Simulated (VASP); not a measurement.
# Tm3F (P4/mmm) in VASP: notebook, part 2 of 3

VASP 6.6.1. Earlier steps stand in the parts before.

## 3. Single point, PBE

This run uses another cell than the first one, of 25.45 Å³/atom.

INCAR reads:

```
  PREC = Accurate
  ENCUT = 600
  EDIFF = 1E-6
  ISMEAR = 0
  SIGMA = 0.1
  LREAL = F
  LASPH = T
  NELM = 200
  ALGO = Normal
  ISIF = 2
  LWAVE = F
  LCHARG = F
  GGA = PE
  NBANDS = 25
  GGA_COMPAT = F
  LMAXMIX = 6
```

KPOINTS reads:

```
Automatic mesh
0
Gamma
  4 4 6
```

POSCAR reads:

```
Tm3F
1.0
    5.4775791912      0.0000000000      0.0000000000
    0.0000000000      5.4775791912      0.0000000000
    0.0000000000      0.0000000000      3.3926384163
Tm F
3 1
Direct
    0.5000000000      0.5000000000      0.0000000000
    0.5000000000      0.0000000000      0.5000000000
    0.0000000000      0.5000000000      0.5000000000
    0.0000000000      0.0000000000      0.0000000000
```

Potentials or basis: VASP PAW PBE potentials, release 64 (Tm_3, F), 4f in core.

The run is started by

```bash
> cat potpaw_PBE.64/Tm_3/POTCAR potpaw_PBE.64/F/POTCAR > POTCAR
> mpirun -np 1 vasp_std > vasp.out
```

OUTCAR:

```text
PREC = Accurate
   ENCUT = 600
   EDIFF = 1E-6
   ISMEAR = 0
   LREAL = F
   LASPH = T
   NELM = 200
   ISIF = 2
   GGA = PE

 ion  position               nearest neighbor table
   1  0.500  0.500  0.000-   2 3.22   3 3.22   2 3.22   3 3.22   2 3.22   2 3.22   3 3.22   3 3.22

   2  0.500  0.000  0.500-   1 3.22   1 3.22   1 3.22   1 3.22
   3  0.000  0.500  0.500-   1 3.22   1 3.22   1 3.22   1 3.22
   4  0.000  0.000  0.000-

  LATTYP: Found a simple tetragonal cell.
 ALAT       =     5.4775791912
 C/A-ratio  =     0.6193682095

  Lattice vectors:

 A1 = (   5.4775791912,   0.0000000000,   0.0000000000)
 A2 = (   0.0000000000,   5.4775791912,   0.0000000000)
 A3 = (   0.0000000000,   0.0000000000,   3.3926384163)

Analysis of symmetry for initial positions (statically):
=====================================================================
 Subroutine PRICEL returns:
 Original cell was already a primitive cell.

 Routine SETGRP: Setting up the symmetry group for a
 simple tetragonal supercell.

 Subroutine GETGRP returns: Found 16 space group operations
 (whereof 16 operations were pure point group operations)
 out of a pool of 16 trial point group operations.

The static configuration has the point symmetry D_4h.

Analysis of symmetry for dynamics (positions and initial velocities):
=====================================================================
 Subroutine PRICEL returns:
 Original cell was already a primitive cell.

 Routine SETGRP: Setting up the symmetry group for a
 simple tetragonal supercell.

 Subroutine GETGRP returns: Found 16 space group operations
 (whereof 16 operations were pure point group operations)
 out of a pool of 16 trial point group operations.

The dynamic configuration has the point symmetry D_4h.
[... 116 lines left out ...]
   EFERMI =   0.00;   METHOD = LEGACY
   ISMEAR =     0;   SIGMA  =   0.10  broadening in eV -4-tet -1-fermi 0-gaus
   EFERMI_NEDOS =   21; number of points for ismear=-14 and -15
   IALGO  =     38    algorithm
   IMIX   =      4    mixing-type and parameters
     AMIX     =   0.40;   BMIX     =  1.00
     AMIX_MAG =   1.60;   BMIX_MAG =  1.00
  volume/ion in A,a.u.               =      25.45       171.73
  Fermi-wavevector in a.u.,A,eV,Ry     =   1.135872  2.146487 17.554316  1.290206
  Thomas-Fermi vector in A             =   2.272577
   LORBIT       =      0    0 simple, 1 ext, 2 COOP (PROOUT), +10 PAW based schemes
   GGA     = PE    functional components
   LHFCALC =     F    Hartree Fock is set to
   AEXX    =    0.0000 exact exchange contribution
   IVDW    =     0    specifies the selected vdW correction
   LEPSILON=     F    determine dielectric tensor
   LRPA    =     F    only Hartree local field effects (RPA)
 non-spin polarized calculation
 Gauss-broadening in eV      SIGMA  =   0.10
  energy-cutoff  :      600.00
  volume of cell :      101.79
 maximum number of plane-waves:      3420
 NGX is ok and might be reduce to    48

 number of electron      33.9999994 magnetization

 Free energy of the ion-electron system (eV)
  ---------------------------------------------------
  ext. energy  EPLUGINS =         0.00000000
  ---------------------------------------------------
  free energy    TOTEN  =       -16.94993982 eV

  energy without entropy =      -16.92250142  energy(sigma->0) =      -16.93622062

 E-fermi :   2.7461     XC(G=0):  -9.6719

 val. band max:        2.7413171235   @ k =   0.5000   0.0000   0.3333
 cond. band min:       2.7541152780   @ k =   0.2500   0.0000   0.5000
 fundamental gap:      0.0127981545
 Fermi energy:         2.7461216877

 k-point     1 :       0.0000    0.0000    0.0000
  band No.  band energies     occupation
      1     -23.2984      2.00000
      2     -23.2984      2.00000
      3     -23.1618      2.00000
      4     -23.1618      2.00000
      5     -22.9909      2.00000
      6     -22.9514      2.00000
[... 661 lines left out ...]
     24       5.6249      0.00000
     25       7.3751      0.00000

------------------------ aborting loop because EDIFF is reached ----------------------------------------

  FORCE on cell =-STRESS in cart. coord.  units (eV):
  Direction    XX          YY          ZZ          XY          YZ          ZX
  --------------------------------------------------------------------------------------
  -------------------------------------------------------------------------------------
  Total        0.2398500      0.2398500      0.2982295      0.0000000     -0.0000000      0.0000000
  in kB        3.7751602      3.7751602      4.6940342      0.0000000     -0.0000000      0.0000000
  external PRESSURE =       4.0814515 kB  Pullay stress =       0.0000000 kB

 VOLUME and BASIS-vectors are now :
 -----------------------------------------------------------------------------
  energy-cutoff  :      600.00
  volume of cell :      101.79
      direct lattice vectors                 reciprocal lattice vectors
     5.477579191  0.000000000  0.000000000     0.182562399  0.000000000  0.000000000
     0.000000000  5.477579191  0.000000000     0.000000000  0.182562399  0.000000000
     0.000000000  0.000000000  3.392638416     0.000000000  0.000000000  0.294755844

 POSITION                                       TOTAL-FORCE (eV/Angst)
 -----------------------------------------------------------------------------------
      2.73879      2.73879      0.00000         0.000000      0.000000      0.000000
      2.73879      0.00000      1.69632         0.000000      0.000000      0.000000
      0.00000      2.73879      1.69632         0.000000      0.000000      0.000000
      0.00000      0.00000      0.00000         0.000000      0.000000      0.000000
 -----------------------------------------------------------------------------------
    total drift:                                0.000000      0.000000     -0.000000

  FREE ENERGIE OF THE ION-ELECTRON SYSTEM (eV)
  ---------------------------------------------------
  free  energy   TOTEN  =       -16.9499398166 eV

  energy  without entropy=      -16.9225014244  energy(sigma->0) =      -16.93622062
```

Wall time 37 s (1 thread of Intel Xeon 6975P-C (Granite Rapids), shared host); peak memory 0.27 GiB.

Results:

* Free energy: -16.9499 eV
* Pressure: 0.4 GPa
* Band gap on the k mesh: zero (bands 17 and 18 overlap by 0.80 eV)

Levels at points of the mesh, in eV from the Fermi level:
```tsv
k point	band 15	band 16	band 17	band 18	band 19	band 20
(0.00, 0.00, 0.00)	-2.22	-1.77	-1.23	0.48	1.75	1.75
(0.50, 0.00, 0.00)	-2.50	-1.34	-0.12	0.38	0.49	1.32
(0.50, 0.50, 0.00)	-1.72	-1.72	0.01	0.16	0.16	1.16
(0.00, 0.00, 0.50)	-0.70	0.33	0.33	0.48	0.48	0.70
(0.50, 0.00, 0.50)	-1.48	-0.39	-0.20	0.42	0.48	0.90
(0.50, 0.50, 0.50)	-2.01	-2.01	-0.69	-0.46	1.92	2.06
```

Caveat: spin-orbit coupling is left out, which moves the levels of the heavy elements; the 4f electrons are frozen in the core, so they carry no moment and show no levels; the run has no spin polarisation. Spin polarisation is off, so any magnetic state and its effect on volume and gap are missing.

## 4. Relaxation of cell and atoms, PBE

INCAR reads:

```
SYSTEM = Tm3F
PREC = Accurate ; ENCUT = 600
EDIFF = 1E-7 ; ISMEAR = 0
SIGMA = 0.1 ; LREAL = .FALSE.
LASPH = .TRUE. ; NELM = 200
ALGO = Normal ; ISIF = 3
LWAVE = .FALSE. ; LCHARG = .FALSE.
GGA = PE ; IBRION = 2
NSW = 90 ; EDIFFG = -0.04
GGA_COMPAT = .FALSE. ; NELMIN = 4
LMAXMIX = 6
```

KPOINTS reads:

```
Automatic mesh
0
G
  4 4 6
  0 0 0
```

POSCAR reads:

```
Tm3F
1.0
    5.4668161510      0.0000000000      0.0000000000
    0.0000000000      5.4668161510      0.0000000000
    0.0000000000      0.0000000000      3.4529147768
Tm F
3 1
Direct
    0.5000000000      0.5000000000      0.0000000000
    0.5000000000      0.0000000000      0.5000000000
    0.0000000000      0.5000000000      0.5000000000
    0.0000000000      0.0000000000      0.0000000000
```

The run is started by

```bash
> cat potpaw_PBE.64/Tm_3/POTCAR potpaw_PBE.64/F/POTCAR > POTCAR
> mpirun -np 1 vasp_std > vasp.out
```

Run time: 81 s. Hardware: 1 thread of Intel Xeon 6975P-C (Granite Rapids), shared host; peak memory 0.27 GiB.

It converged, with:

```yaml
Free_energy: -16.9517 eV
Relaxed_volume: 25.61 Å³/atom
Relaxed_cell: a = 5.487 Å, b = 5.487 Å, c = 3.403 Å, α = 90.00°, β = 90.00°, γ = 90.00°
Space_group_after_relaxing_to_0.1_Å: P4/mmm (No. 123)
Energy_gained_by_relaxing: 1.5 meV/atom
Ionic_steps: 3
Pressure_after_relaxing: 0.1 GPa
Band_gap_on_the_k_mesh: zero (bands 17 and 18 overlap by 0.79 eV)
```

Step by step:
```
step  energy change (eV)  largest force (eV/Å)  pressure (GPa)  volume (Å³)
   1              0.0000                0.0000           -0.19       103.19
   2             -0.0050                0.0000            0.01       102.74
   3             -0.0058                0.0000            0.14       102.45
```

Final structure:
```
Tm F
1.0
     5.48651    0.00000    0.00000
     0.00000    5.48651    0.00000
     0.00000    0.00000    3.40344
Tm F
3 1
Cartesian
  2.7433 2.7433 0.0000
  2.7433 0.0000 1.7017
  0.0000 2.7433 1.7017
  0.0000 0.0000 0.0000
```

Levels at points of the mesh, in eV from the Fermi level:
```csv
k point,band 14,band 15,band 16,band 17,band 18,band 19,band 20,band 21
"(0.00, 0.00, 0.00)",-3.97,-2.21,-1.76,-1.22,0.48,1.73,1.73,2.11
"(0.50, 0.00, 0.00)",-3.44,-2.51,-1.33,-0.12,0.37,0.49,1.32,1.85
"(0.50, 0.50, 0.00)",-2.53,-1.73,-1.73,0.01,0.17,0.17,1.16,2.05
"(0.00, 0.00, 0.50)",-1.38,-0.72,0.33,0.33,0.48,0.48,0.70,1.41
"(0.50, 0.00, 0.50)",-1.53,-1.47,-0.42,-0.20,0.42,0.48,0.90,0.94
"(0.50, 0.50, 0.50)",-2.16,-2.00,-2.00,-0.68,-0.45,1.88,2.05,2.05
```

Caveat: spin-orbit coupling is left out, which moves the levels of the heavy elements; the 4f electrons are frozen in the core, so they carry no moment and show no levels; the run has no spin polarisation.

## 5. Single point, PBE

This run uses another cell than the first one: it holds 8 atoms, not 4.

INCAR reads:

```
SYSTEM = Tm3F
PREC = Accurate
ENCUT = 600
EDIFF = 1E-6
ISMEAR = 0
SIGMA = 0.2
LREAL = .FALSE.
LASPH = .TRUE.
NELM = 200
ALGO = Normal
ISIF = 2
LWAVE = .FALSE.
LCHARG = .FALSE.
GGA = PE
NBANDS = 44
GGA_COMPAT = .FALSE.
LMAXMIX = 6
```

KPOINTS reads:

```
regular mesh
0
G
  6 4 2
  0 0 0
```

POSCAR reads:

```
Tm3F
1.0
    0.0000000000      0.0000000000     -3.3847272571
    0.0000000000     -5.4802413619      0.0000000000
  -10.9604827237      0.0000000000      0.0000000000
Tm F
6 2
Direct
    0.0000000000      0.5000000000      0.7500000000
    0.0000000000      0.5000000000      0.2500000000
    0.5000000000      1.0000000000      0.7500000000
    0.5000000000      1.0000000000      0.2500000000
    0.5000000000      0.5000000000      0.5000000000
    0.5000000000      0.5000000000      1.0000000000
    0.0000000000      1.0000000000      1.0000000000
    0.0000000000      1.0000000000      0.5000000000
```

The run is started by

```bash
> cat potpaw_PBE.64/Tm_3/POTCAR potpaw_PBE.64/F/POTCAR > POTCAR
> mpirun -np 1 vasp_std > vasp.out
```

Run time: 3.5 min. Hardware: 1 thread of Intel Xeon 6975P-C (Granite Rapids), shared host; peak memory 0.45 GiB.

The run converged. Its results:

```
Free energy            : -33.9755 eV
Pressure               : 0.5 GPa
Band gap on the k mesh : zero (bands 34 and 35 overlap by 0.59 eV)
```

Levels at points of the mesh, in eV from the Fermi level:
| k point | band 31 | band 32 | band 33 | band 34 | band 35 | band 36 | band 37 | band 38 |
| --- | --- | --- | --- | --- | --- | --- | --- | --- |
| (0.00, 0.00, 0.00) | -1.79 | -1.36 | -1.26 | -0.15 | 0.36 | 0.47 | 0.47 | 1.30 |
| (0.50, 0.00, 0.00) | -0.40 | -0.22 | 0.31 | 0.31 | 0.40 | 0.45 | 0.45 | 0.46 |
| (0.00, 0.50, 0.00) | -1.75 | -1.36 | -0.15 | -0.01 | 0.14 | 0.14 | 0.36 | 0.47 |
| (0.50, 0.50, 0.00) | -1.50 | -0.71 | -0.49 | -0.40 | -0.22 | 0.40 | 0.46 | 0.88 |
| (0.00, 0.00, 0.50) | -1.60 | -1.60 | -0.90 | -0.90 | 0.49 | 0.49 | 1.37 | 1.37 |
| (0.50, 0.00, 0.50) | -0.07 | -0.07 | -0.01 | -0.01 | 0.33 | 0.33 | 0.34 | 0.34 |
| (0.00, 0.50, 0.50) | -1.33 | -1.33 | -0.16 | -0.16 | 0.06 | 0.06 | 0.39 | 0.39 |
| (0.50, 0.50, 0.50) | -1.55 | -1.55 | -0.32 | -0.32 | -0.28 | -0.28 | 1.16 | 1.16 |

Caveat: spin-orbit coupling is left out, which moves the levels of the heavy elements; the 4f electrons are frozen in the core, so they carry no moment and show no levels; the run has no spin polarisation. With open d or f shells a metallic result of PBE can be an artefact of self-interaction; +U or a hybrid may open a gap.

(Part 2 of 3 ends here.)
